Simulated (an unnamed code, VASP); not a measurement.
## One calculation of Te2Mo, two programs

POSCAR

```
Te2Mo
1.0
    3.6682019942      0.0000000000      0.0000000000
   -1.8341009971      3.0842292361      0.0000000000
    0.0000000000      0.0000000000     31.5341825584
Mo Te
1 2
Direct
    0.3319005008      0.6638010016      0.2854045759
    0.6673830829      0.3347661658      0.3415393020
    0.6673830829      0.3347661658      0.2292698499
```

Contents of INCAR.step1:

```
SYSTEM = Te2Mo
  PREC = Accurate
  ENCUT = 520
  ISMEAR = 0
  SIGMA = 0.01
  LREAL = .FALSE.
  LASPH = .TRUE.
  NELM = 100
  LDIPOL = .TRUE.
  IDIPOL = 3
  DIPOL = 0.5 0.5 0.285
  NBANDS = 20
  GGA = PE
  ALGO = Normal
  EDIFF = 1E-4
  LWAVE = .TRUE.
  LCHARG = .FALSE.
```

File INCAR.step2:

```
SYSTEM = Te2Mo
  PREC = Accurate
  ENCUT = 520
  EDIFF = 1E-6
  ISMEAR = 0
  SIGMA = 0.01
  LREAL = .FALSE.
  LASPH = .TRUE.
  NELM = 100
  ALGO = Normal
  ISIF = 2
  LWAVE = .FALSE.
  LCHARG = .FALSE.
  LDIPOL = .TRUE.
  IDIPOL = 3
  DIPOL = 0.5 0.5 0.285
  METAGGA = R2SCAN
  LMIXTAU = .TRUE.
  NBANDS = 20
  ISTART = 1
```

Contents of KPOINTS:

```
regular mesh
0
G
  12 12 1
  0 0 0
```

Input for the unnamed code:

```yaml
crystal:
  lattice:
    - [3.6682019942, 0.0, 0.0]
    - [-1.8341009971, 3.0842292361, 0.0]
    - [0.0, 0.0, 31.5341825584]
  atoms:
    - { symbol: Mo, position: [0.3319005008, 0.6638010016, 0.2854045759] }
    - { symbol: Te, position: [0.6673830829, 0.3347661658, 0.341539302] }
    - { symbol: Te, position: [0.6673830829, 0.3347661658, 0.2292698499] }
  periodic: [true, true, false]
kpoints:
  mp_grid: { grid: [12, 12, 1] }
  band_path:
    path:
      - [0.0, 0.0, 0.0]
      - [0.5, 0.0, 0.0]
      - [0.3333333333, 0.3333333333, 0.0]
      - [0.34375, 0.328125, 0.0]
      - [0.348958, 0.325521, 0.0]
    npoints: 1
hamiltonian:
  xc: r2scan
scf:
  occupations: { method: fixed }
  n_extra_bands: 4
output:
  forces: true
  stress: true
  eigenvalues: true
```

Change from the starting cell: uniaxial_x strain +3.0%.

Alike in both runs: task single point; functional r2SCAN; k mesh 12 × 12 × 1; no spin polarisation.

|  | VASP | unnamed code |
| --- | --- | --- |
| version | VASP 6.6.1 | unnamed code |
| potentials or method | VASP PAW PBE potentials, release 64 (Mo_sv, Te) | plane waves, PAW |
| plane-wave cutoff (eV) | 520 | 500 |
| occupations | gaussian, width 0.01 eV | fixed |
| valence electrons in the cell | 26 | 46 |

VASP gave:

* gap on the k mesh at the Fermi level (eV): 1.00
* rms of the force components (eV/Å): 0.013

Task: What did the unnamed code give for the same quantities?

Result: gap on the k mesh at the Fermi level (eV): 1.00; rms of the force components (eV/Å): 0.001.

VASP's potentials were made for PBE, not for r2SCAN. Atom by atom the forces differ by 0.013 eV/Å (rms over components). VASP's potentials hold 26 valence electrons a cell and the unnamed code's 46, so a difference there can come from the potentials and not from the codes.

Neither program's run includes spin-orbit coupling.

Cost of the runs:

- unnamed code: 35 s of wall time on 2 threads of an AMD EPYC 7R13 (Zen 3), started by `dft run input.yaml --threads 2 --pin off --max-ram 18432MiB --backend cpu --events-out ev --progress --plain --runs-dir out`.

Each run was timed once on a shared host, so it is rough. A time includes anything else that the run computed. The unnamed code was a development build. These times show the scale of the cost.
